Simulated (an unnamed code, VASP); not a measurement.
## One calculation of TiOs, two programs

INCAR

```
PREC = Accurate
ENCUT = 600
EDIFF = 1E-6
ISMEAR = 0
SIGMA = 0.1
LREAL = F
LASPH = T
NELM = 100
ALGO = Normal
ISIF = 3
LWAVE = F
LCHARG = F
IBRION = 2
NSW = 100
EDIFFG = -0.005
```

The input KPOINTS:

```
regular mesh
0
Gamma
  14 14 14
```

POSCAR

```
TiOs
1.0
    3.0398976923      0.0000000000      0.0000000000
    0.0000000000      3.0398976923      0.0000000000
    0.0000000000      0.0000000000      3.0398976923
Ti Os
1 1
Direct
    0.5000000000      0.5000000000      0.5000000000
    0.0000000000      0.0000000000      0.0000000000
```

Input for the unnamed code:

```yaml
crystal:
  lattice:
    - [3.0398976908, 0.0, 0.0]
    - [0.0, 3.0398976908, 0.0]
    - [0.0, 0.0, 3.0398976908]
  atoms:
    - { symbol: Ti, position: [0.5, 0.5, 0.5] }
    - { symbol: Os, position: [0.0, 0.0, 0.0] }
basis:
  ecutwfc: 420
kpoints:
  mp_grid: { grid: [14, 14, 14] }
hamiltonian:
  xc: lda
scf:
  occupations: { method: gaussian, width: 0.1 }
output:
  forces: true
  stress: true
  eigenvalues: true
relax:
  adjacent_minimum: "off"
  f_tol: 0.005
  max_steps: 80
  cell: { stress_tol: 0.05 }
```

Alike in both runs: task relaxation of cell and atoms; functional LDA; k mesh 14 × 14 × 14; occupations gaussian, width 0.1 eV; no spin polarisation.

```csv
,VASP,unnamed code
version,VASP 6.6.1,unnamed code
potentials or method,"VASP PAW LDA potentials, release 64 (Ti_sv, Os)","scalar-relativistic, plane waves, PAW"
plane-wave cutoff (eV),600,420
valence electrons in the cell,20,28
```

|  | VASP | unnamed code | unnamed code less VASP |
| --- | --- | --- | --- |
| gap on the k mesh at the Fermi level, each at its own relaxed structure (eV) | none | none | - |
| relaxed volume (Å³/atom) | 14.07 | 14.05 | -0.025 |
| relaxed length of the cell vector where the two differ most in proportion (Å) | 3.042 | 3.040 | -0.0018 |

LDA's correlation is that of Perdew and Zunger in VASP and of Perdew and Wang (1992) in the unnamed code. A gap of «none» marks a metal or a gap that the smearing closes. VASP's potentials hold 20 valence electrons a cell and the unnamed code's 28, so a difference there can come from the potentials and not from the codes.

Spin-orbit coupling is off throughout.

Run times:

- unnamed code: 8.4 s of wall time on 1 thread of an Arm Neoverse V1, started by `dft run input.yaml --threads 1 --pin off --max-ram 3072MiB --backend cpu --events-out ev --progress --plain --runs-dir out`.

Each time is that of a single run on a shared host, so it is rough. The unnamed code's time covers its whole relaxation, of 2 steps. The unnamed code was a development build. These times show the scale of the cost.
